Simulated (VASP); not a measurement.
# CuAu3 (Pm-3m) in VASP: single point with LDA

Aim: the single point of CuAu3 with LDA.

Program: VASP 6.6.1. These are calculated values, not measurements. Logs are shortened: lines on timing, memory, paths and dates and some standing lists are left out, and cuts for length are marked.

## 1. The cell of the first run

The structure is cubic, space group Pm-3m (No. 221). Conventional cell: a = 3.980 Å, b = 3.980 Å, c = 3.980 Å, α = 90.00°, β = 90.00°, γ = 90.00°. Cu (site symmetry m-3m) has 12 Au at 2.81 Å within 3.7 Å. Within 3.7 Å of Au (site symmetry 4/mmm) lie 4 Cu at 2.81 Å and 8 Au at 2.81 Å.

## 2. Single point, LDA

INCAR reads:

```
  PREC = Accurate
  ENCUT = 600
  EDIFF = 1E-6
  ISMEAR = -1
  SIGMA = 0.1
  LREAL = False
  LASPH = True
  NELM = 120
  ALGO = Normal
  ISIF = 2
  LWAVE = False
  LCHARG = False
  NBANDS = 30
  GGA_COMPAT = False
```

KPOINTS reads:

```
Automatic mesh
0
Gamma
  6 6 6
```

POSCAR reads:

```
CuAu3
1.0
    3.9800000000      0.0000000000      0.0000000000
    0.0000000000      3.9800000000      0.0000000000
    0.0000000000      0.0000000000      3.9800000000
Cu Au
1 3
Direct
    0.0000000000      0.0000000000      0.0000000000
    0.0000000000      0.5000000000      0.5000000000
    0.5000000000      0.0000000000      0.5000000000
    0.5000000000      0.5000000000      0.0000000000
```

Potentials or basis: VASP PAW LDA potentials, release 64 (Cu, Au).

The run is started by

```
> cat potpaw_LDA.64/Cu/POTCAR potpaw_LDA.64/Au/POTCAR > POTCAR
> mpirun -np 1 vasp_std > vasp.out
```

OUTCAR:

```text
PREC = Accurate
   ENCUT = 600
   EDIFF = 1E-6
   ISMEAR = -1
   LREAL = False
   LASPH = True
   NELM = 120
   ISIF = 2

 ion  position               nearest neighbor table
   1  0.000  0.000  0.000-   2 2.81   3 2.81   4 2.81   2 2.81   3 2.81   2 2.81   4 2.81   2 2.81
                             3 2.81   4 2.81   3 2.81   4 2.81
   2  0.000  0.500  0.500-   1 2.81   3 2.81   4 2.81   1 2.81   4 2.81   1 2.81   3 2.81   1 2.81
                             3 2.81   4 2.81   4 2.81   3 2.81
   3  0.500  0.000  0.500-   1 2.81   2 2.81   4 2.81   1 2.81   4 2.81   2 2.81   4 2.81   4 2.81
                             1 2.81   2 2.81   1 2.81   2 2.81
   4  0.500  0.500  0.000-   1 2.81   2 2.81   3 2.81   2 2.81   3 2.81   1 2.81   3 2.81   3 2.81
                             1 2.81   2 2.81   2 2.81   1 2.81

  LATTYP: Found a simple cubic cell.
 ALAT       =     3.9800000000

  Lattice vectors:

 A1 = (   3.9800000000,   0.0000000000,   0.0000000000)
 A2 = (   0.0000000000,   3.9800000000,   0.0000000000)
 A3 = (   0.0000000000,   0.0000000000,   3.9800000000)

Analysis of symmetry for initial positions (statically):
=====================================================================
 Subroutine PRICEL returns:
 Original cell was already a primitive cell.

 Routine SETGRP: Setting up the symmetry group for a
 simple cubic supercell.

 Subroutine GETGRP returns: Found 48 space group operations
 (whereof 48 operations were pure point group operations)
 out of a pool of 48 trial point group operations.

The static configuration has the point symmetry O_h .

Analysis of symmetry for dynamics (positions and initial velocities):
=====================================================================
 Subroutine PRICEL returns:
 Original cell was already a primitive cell.

 Routine SETGRP: Setting up the symmetry group for a
 simple cubic supercell.

 Subroutine GETGRP returns: Found 48 space group operations
 (whereof 48 operations were pure point group operations)
 out of a pool of 48 trial point group operations.

The dynamic configuration has the point symmetry O_h .

 Subroutine INISYM returns: Found 48 space group operations
 (whereof 48 operations are pure point group operations),
 and found     1 'primitive' translations

----------------------------------------------------------------------------------------

                                     Primitive cell

  volume of cell :      63.0448

  direct lattice vectors                    reciprocal lattice vectors
     3.980000000  0.000000000  0.000000000     0.251256281  0.000000000  0.000000000
     0.000000000  3.980000000  0.000000000     0.000000000  0.251256281  0.000000000
     0.000000000  0.000000000  3.980000000     0.000000000  0.000000000  0.251256281

  length of vectors
     3.980000000  3.980000000  3.980000000     0.251256281  0.251256281  0.251256281

  position of ions in fractional coordinates (direct lattice)
     0.000000000  0.000000000  0.000000000
     0.000000000  0.500000000  0.500000000
     0.500000000  0.000000000  0.500000000
     0.500000000  0.500000000  0.000000000

  ion indices of the primitive-cell ions
   primitive index   ion index
                 1           1
                 2           2
                 3           3
                 4           4

----------------------------------------------------------------------------------------

 KPOINTS: Automatic mesh

Automatic generation of k-mesh.
 Grid dimensions read from file:
 generate k-points for:    6    6    6

 Generating k-lattice:

  Cartesian coordinates                     Fractional coordinates (reciprocal lattice)
     0.041876047  0.000000000  0.000000000     0.166666667  0.000000000  0.000000000
     0.000000000  0.041876047  0.000000000     0.000000000  0.166666667  0.000000000
     0.000000000  0.000000000  0.041876047     0.000000000  0.000000000  0.166666667

  Length of vectors
     0.041876047  0.041876047  0.041876047

  Shift w.r.t. Gamma in fractional coordinates (k-lattice)
     0.000000000  0.000000000  0.000000000

 Subroutine IBZKPT returns following result:
 ===========================================

 Found     20 irreducible k-points:

 Following reciprocal coordinates:
            Coordinates               Weight
  0.000000  0.000000  0.000000      1.000000
  0.166667  0.000000  0.000000      6.000000
  0.333333  0.000000  0.000000      6.000000
  0.500000  0.000000  0.000000      3.000000
  0.166667  0.166667  0.000000     12.000000
  0.333333  0.166667  0.000000     24.000000
[... 12 lines left out ...]
  0.500000  0.500000  0.333333      6.000000
  0.500000  0.500000  0.500000      1.000000
   k-points           NKPTS =     20   k-points in BZ     NKDIM =     20   number of bands    NBANDS=     30
   number of dos      NEDOS =    301   number of ions     NIONS =      4
   total plane-waves  NPLWV =  32768
   dimension x,y,z NGX =    32 NGY =   32 NGZ =   32
   dimension x,y,z NGXF=    64 NGYF=   64 NGZF=   64
   ions per type =               1   3
   NGX,Y,Z   is equivalent  to a cutoff of  13.37, 13.37, 13.37 a.u.
   NGXF,Y,Z  is equivalent  to a cutoff of  26.73, 26.73, 26.73 a.u.
 SYSTEM =  unknown system
   PREC   = accura    normal or accurate (medium, high low for compatibility)
   ISTART =      0    job   : 0-new  1-cont  2-samecut
   ICHARG =      2    charge: 1-file 2-atom 10-const
   ISPIN  =      1    spin polarized calculation?
   LNONCOLLINEAR =      F non collinear calculations
   LSORBIT =      F    spin-orbit coupling
   LASPH  =      T    aspherical Exc in radial PAW
   ENCUT  =  600.0 eV  44.10 Ry    6.64 a.u.   7.95  7.95  7.95*2*pi/ulx,y,z
   NELM   =    120;   NELMIN=  2; NELMDL= -5     # of ELM steps
   EDIFF  = 0.1E-05   stopping-criterion for ELM
   LREAL  =      F    real-space projection
   EDIFFG = 0.1E-04   stopping-criterion for IOM
   NSW    =      0    number of steps for IOM
   IBRION =     -1    ionic relax: 0-MD 1-quasi-New 2-CG
   NFREE  =      0    steps in history (QN), initial steepest desc. (CG)
   ISIF   =      2    stress and relaxation
   ISYM   =      2    0-nonsym 1-usesym 2-fastsym
   POTIM  = 0.5000    time-step for ionic-motion
   TEBEG  =    0.0;   TEEND  =   0.0 temperature during run
   PSTRESS=    0.0 pullay stress
   NELECT =      44.0000    total number of electrons
   NUPDOWN=      -1.0000    fix difference up-down
   EMIN   =  10.00;   EMAX   =-10.00  energy-range for DOS
   EFERMI =   0.00;   METHOD = LEGACY
   ISMEAR =    -1;   SIGMA  =   0.10  broadening in eV -4-tet -1-fermi 0-gaus
   EFERMI_NEDOS =   21; number of points for ismear=-14 and -15
   IALGO  =     38    algorithm
   IMIX   =      4    mixing-type and parameters
     AMIX     =   0.40;   BMIX     =  1.00
     AMIX_MAG =   1.60;   BMIX_MAG =  1.00
  volume/ion in A,a.u.               =      15.76       106.36
  Fermi-wavevector in a.u.,A,eV,Ry     =   1.452143  2.744152 28.690859  2.108719
  Thomas-Fermi vector in A             =   2.569559
   LORBIT       =      0    0 simple, 1 ext, 2 COOP (PROOUT), +10 PAW based schemes
   GGA     = CA    functional components
   LHFCALC =     F    Hartree Fock is set to
   AEXX    =    0.0000 exact exchange contribution
   IVDW    =     0    specifies the selected vdW correction
   LEPSILON=     F    determine dielectric tensor
   LRPA    =     F    only Hartree local field effects (RPA)
 non-spin polarized calculation
  energy-cutoff  :      600.00
  volume of cell :       63.04
 maximum number of plane-waves:      2176
 NGX is ok and might be reduce to    32

 number of electron      44.0000026 magnetization

 Free energy of the ion-electron system (eV)
  ---------------------------------------------------
  ext. energy  EPLUGINS =         0.00000000
  ---------------------------------------------------
  free energy    TOTEN  =       -18.10644538 eV

  energy without entropy =      -18.06463336  energy(sigma->0) =      -18.08553937

 E-fermi :   9.0335     XC(G=0): -12.9877

 val. band max:        8.9525483253   @ k =   0.5000   0.5000   0.0000
 cond. band min:       9.1121732104   @ k =   0.3333   0.3333   0.0000
 fundamental gap:      0.1596248850
 Fermi energy:         9.0335372766

 k-point     1 :       0.0000    0.0000    0.0000
  band No.  band energies     occupation
      1      -0.9588      2.00000
      2       1.4904      2.00000
      3       2.3090      2.00000
      4       2.3090      2.00000
      5       2.3090      2.00000
      6       2.4391      2.00000
[... 22 lines left out ...]
     29      18.7191      0.00000
     30      18.7191      0.00000

 k-point     2 :       0.1667    0.0000    0.0000
  band No.  band energies     occupation
      1      -0.6329      2.00000
      2       1.6844      2.00000
      3       2.3962      2.00000
      4       2.4818      2.00000
      5       2.4818      2.00000
      6       2.4881      2.00000
[... 22 lines left out ...]
     29      18.5896      0.00000
     30      18.8152      0.00000

 k-point     3 :       0.3333    0.0000    0.0000
  band No.  band energies     occupation
      1       0.2652      2.00000
      2       2.1305      2.00000
      3       2.5281      2.00000
      4       2.6046      2.00000
      5       2.9803      2.00000
      6       2.9803      2.00000
[... 22 lines left out ...]
     29      17.9979      0.00000
     30      18.7786      0.00000

 k-point     4 :       0.5000    0.0000    0.0000
  band No.  band energies     occupation
      1       1.1085      2.00000
      2       2.1038      2.00000
      3       2.5915      2.00000
      4       2.7368      2.00000
      5       3.5352      2.00000
      6       3.5352      2.00000
[... 484 lines left out ...]
     29      22.9734      0.00000
     30      23.2095      0.00000

 k-point    19 :       0.5000    0.5000    0.3333
  band No.  band energies     occupation
      1       1.9107      2.00000
      2       1.9107      2.00000
      3       1.9211      2.00000
      4       1.9685      2.00000
      5       3.9696      2.00000
      6       3.9696      2.00000
[... 22 lines left out ...]
     29      23.4740      0.00000
     30      23.9411      0.00000

 k-point    20 :       0.5000    0.5000    0.5000
  band No.  band energies     occupation
      1       1.7313      2.00000
      2       1.7681      2.00000
      3       1.7681      2.00000
      4       1.7681      2.00000
      5       3.9959      2.00000
      6       3.9959      2.00000
[... 22 lines left out ...]
     29      23.7303      0.00000
     30      24.1186      0.00000

------------------------ aborting loop because EDIFF is reached ----------------------------------------

  FORCE on cell =-STRESS in cart. coord.  units (eV):
  Direction    XX          YY          ZZ          XY          YZ          ZX
  --------------------------------------------------------------------------------------
  -------------------------------------------------------------------------------------
  Total       -1.9448454     -1.9448454     -1.9448454     -0.0000000      0.0000000      0.0000000
  in kB      -49.4249730    -49.4249730    -49.4249730     -0.0000000      0.0000000      0.0000000
  external PRESSURE =     -49.4249730 kB  Pullay stress =       0.0000000 kB

 VOLUME and BASIS-vectors are now :
 -----------------------------------------------------------------------------
  energy-cutoff  :      600.00
  volume of cell :       63.04
      direct lattice vectors                 reciprocal lattice vectors
     3.980000000  0.000000000  0.000000000     0.251256281  0.000000000  0.000000000
     0.000000000  3.980000000  0.000000000     0.000000000  0.251256281  0.000000000
     0.000000000  0.000000000  3.980000000     0.000000000  0.000000000  0.251256281

 POSITION                                       TOTAL-FORCE (eV/Angst)
 -----------------------------------------------------------------------------------
      0.00000      0.00000      0.00000         0.000000      0.000000      0.000000
      0.00000      1.99000      1.99000         0.000000      0.000000      0.000000
      1.99000      0.00000      1.99000         0.000000      0.000000      0.000000
      1.99000      1.99000      0.00000         0.000000      0.000000      0.000000
 -----------------------------------------------------------------------------------
    total drift:                                0.000000     -0.000000     -0.000000

  FREE ENERGIE OF THE ION-ELECTRON SYSTEM (eV)
  ---------------------------------------------------
  free  energy   TOTEN  =       -18.1064453834 eV

  energy  without entropy=      -18.0646333638  energy(sigma->0) =      -18.08553937
```

Run time: 21 s. Hardware: 1 thread of Intel Xeon 8481C, shared host; peak memory 0.18 GiB.

What came out:

```yaml
Free_energy: -18.1064 eV
Pressure: -4.9 GPa
Band_gap_on_the_k_mesh: zero (bands 22 and 23 overlap by 2.10 eV)
```

Levels at points of the mesh, in eV from the Fermi level:
| k point | band 20 | band 21 | band 22 | band 23 | band 24 | band 25 |
| --- | --- | --- | --- | --- | --- | --- |
| (0.00, 0.00, 0.00) | -1.51 | -1.51 | 0.96 | 0.96 | 0.96 | 5.93 |
| (0.50, 0.00, 0.00) | -1.97 | -1.57 | -1.51 | 5.17 | 5.57 | 5.90 |
| (0.50, 0.50, 0.00) | -2.23 | -0.80 | -0.22 | -0.08 | -0.08 | 8.29 |
| (0.50, 0.50, 0.50) | -1.67 | -1.15 | -1.07 | -1.07 | -1.07 | 2.98 |

Caveat: the cell stands under tension; spin-orbit coupling is left out, which moves the levels of the heavy elements.

The gap in the log of VASP goes by the Fermi energy; the results here count the filled bands.